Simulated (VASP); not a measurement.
Write the native input for VASP 6.6.1 that does the following.

```yaml
Task: single point
Functional: PBE
Potentials_or_basis: VASP PAW PBE potentials, release 64 (C, N)
Cutoff: 520 eV
k_mesh: 2 × 2 × 1
Occupations: gaussian, width 0.05 eV
Spin: collinear spin, ferromagnetic start
Starting_moments: "[0.0, 0.0, 0.0, 0.0, 0.0, 0.0, 0.0, 0.0, 0.0, 0.0, 0.0, 0.0, 0.0, 0.0, 0.0, 0.0, 0.0, 0.0, 1.0] μB"
Dipole_correction: no
Further_INCAR_settings: LREAL = Auto; ALGO = Normal; EDIFF = 1e-06; NBANDS = 58
```

The structure of C18N lies in POSCAR:

```
C18N
1.0
    7.3980000000      0.0000000000      0.0000000000
   -3.6990000000      6.4068560000      0.0000000000
    0.0000000000      0.0000000000     12.0000000000
C N
18 1
Direct
   -0.0089561504     -0.0070466129      0.0840424108
    0.2139777657      0.0988240187      0.1102492713
   -0.0034364407      0.3301821026      0.0812745076
    0.2162001126      0.4432060497      0.0841625707
   -0.0045575262      0.6618221167      0.0764176143
    0.2184887148      0.7739084350      0.0753621557
    0.3309818025     -0.0070941435      0.0839906938
    0.5506220418      0.1060189230      0.0812391736
    0.3331262566      0.3371572508      0.1103899500
    0.5560925012      0.4432026903      0.0841805674
    0.3286877941      0.6621983179      0.0753995299
    0.5517171872      0.7743455213      0.0764242393
    0.6617428480     -0.0056554089      0.0773475590
    0.8845111439      0.1060370099      0.0812664613
    0.6626332666      0.3301528114      0.0813075222
    0.8854305864      0.4418441343      0.0773598964
    0.6625880623      0.6621716191      0.0754044557
    0.8844982962      0.7739609073      0.0753605646
    0.2734062375      0.2177527572      0.2138202564
```

These files were run (other wordings do the same):

INCAR

```
SYSTEM = C18N
PREC     = Accurate       ! precision mode
ENCUT    = 520            ! plane-wave cutoff, eV
EDIFF    = 1E-6           ! SCF threshold, eV
ISMEAR   = 0              ! smearing method
SIGMA    = 0.05           ! smearing width, eV
LREAL    = Auto         
LASPH    = .True.         ! aspherical terms in the spheres
NELM     = 150            ! most SCF steps
ALGO     = Normal         ! electronic algorithm
ISIF     = 2              ! what is computed and relaxed
LWAVE    = .False.        ! write WAVECAR
LCHARG   = .True.         ! write CHGCAR
ISPIN    = 2              ! spin polarisation
MAGMOM   = 0 0 0 0 0 0 0 0 0 0 0 0 0 0 0 0 0 0 1 ! initial moments
LORBIT   = 11             ! projections on sites
GGA      = PE             ! functional
LELF     = .True.         ! ELF
LVHAR    = .True.       
NBANDS   = 58             ! bands
```

KPOINTS

```
regular mesh
0
Gamma
  2 2 1
  0 0 0
```

Potentials or basis: VASP PAW PBE potentials, release 64 (C, N).

Launch:

```bash
$ cat potpaw_PBE.64/C/POTCAR potpaw_PBE.64/N/POTCAR > POTCAR
$ mpirun -np 1 vasp_std > vasp.out
```

It gave:

- Largest force: 0.162 eV/Å
- Net moment: 0.50 μB per cell
- Site moments: C +0.01, -0.01, +0.00, -0.00 (each value once); N +0.36 μB
- Valence electrons inside the program's atomic spheres: C 2.65, 2.62, 2.66 (each value once); N 3.67

Caveat: the k points lie up to 0.49 Å⁻¹ apart; there is no dipole correction, which matters where the two faces differ.

Wall time 6.8 min on 1 thread of Intel(R) Xeon(R) 6975P-C (Granite Rapids), with other jobs on the host, peak memory 0.86 GiB.
